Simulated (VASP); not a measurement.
Write the native input for VASP 6.6.1 that does the following.

```
Task                   : single point
Functional             : PBEsol
Potentials or basis    : VASP PAW PBE potentials, release 64 (Ga_d, As)
Cutoff                 : 500 eV
k mesh                 : 4 × 4 × 4
Occupations            : gaussian, width 0.01 eV
Spin                   : no spin polarisation
Dipole correction      : no
Further INCAR settings : ALGO = Normal; EDIFF = 1e-06; NBANDS = 16
```

The structure of GaAs (gw) lies in POSCAR:

```
GaAs
1.0
   -0.0216132464      2.8363978602      2.8580111066
    2.8363978602     -0.0216132464      2.8580111066
    2.8147846138      2.8147846138      0.0000000000
Ga As
1 1
Direct
   -0.0010120431     -0.0010120431      0.0010120431
    0.2510120431      0.2510120431      0.2489879569
```

The input as run:

INCAR

```
SYSTEM = GaAs
PREC = Accurate ; ENCUT = 500
EDIFF = 1E-6 ; ISMEAR = 0
SIGMA = 0.01 ; LREAL = .False.
LASPH = .True. ; NELM = 120
ALGO = Normal ; ISIF = 2
LWAVE = .False. ; LCHARG = .True.
GGA = PS ; LELF = .True.
LVHAR = .True. ; NBANDS = 16
GGA_COMPAT = .False.
```

KPOINTS

```
Automatic mesh
0
Gamma
  4 4 4
  0 0 0
```

Potentials or basis: VASP PAW PBE potentials, release 64 (Ga_d, As).

Launch:

```bash
$ cat potpaw_PBE.64/Ga_d/POTCAR potpaw_PBE.64/As/POTCAR > POTCAR
$ mpirun -np 1 vasp_std > vasp.out
```

It gave:

* Pressure: -0.6 GPa
* Largest force: 0.010 eV/Å
* Band gap on the k mesh: 0.23 eV, direct

Caveat: the k points lie up to 0.48 Å⁻¹ apart; the PAW data sets were made with another functional, which shifts forces and pressure a little.

It took 12 s on 1 thread of Intel Xeon 6975P-C, with other jobs on the host, peak memory 0.17 GiB.
